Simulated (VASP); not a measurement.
Input of a VASP 6.6.1 run:

Contents of INCAR:

```
ALGO = Normal ; EDIFF = 1E-6
ENCUT = 500 ; GGA = PE
GGA_COMPAT = F ; ISIF = 2
ISMEAR = 0 ; LASPH = T
LCHARG = F ; LREAL = F
LWAVE = F ; NBANDS = 39
NELM = 120 ; PREC = Accurate
SIGMA = 0.05
```

File KPOINTS:

```
k-points
0
Gamma
  4 4 4
```

The input POSCAR:

```
Ge3BiP
1.0
    4.8408752812      0.0000000000      0.0000000000
    0.0000000000      4.8408752812      0.0000000000
    0.0000000000      0.0000000000      4.8408752812
Bi P Ge
1 1 3
Direct
    0.0000000000      0.0000000000      0.0000000000
    0.5000000000      0.5000000000      0.5000000000
    0.5000000000      0.5000000000      0.0000000000
    0.5000000000      0.0000000000      0.5000000000
    0.0000000000      0.5000000000      0.5000000000
```

Potentials or basis: VASP PAW PBE potentials, release 64 (Bi_d, P, Ge_d).

Launch:

```bash
$ cat potpaw_PBE.64/Bi_d/POTCAR potpaw_PBE.64/P/POTCAR potpaw_PBE.64/Ge_d/POTCAR > POTCAR
$ mpirun -np 1 vasp_std > vasp.out
```

Predict the band gap on the k mesh.

zero (bands 31 and 32 overlap by 1.55 eV).

What does it give for the pressure?

0.1 GPa.

Caveat: spin-orbit coupling is left out, which moves the levels of the heavy elements.

A run of the PBE single point behind this (5 atoms in its input) took 26 s of wall time on one MPI rank of Intel Xeon 8481C. The host was shared with other jobs.
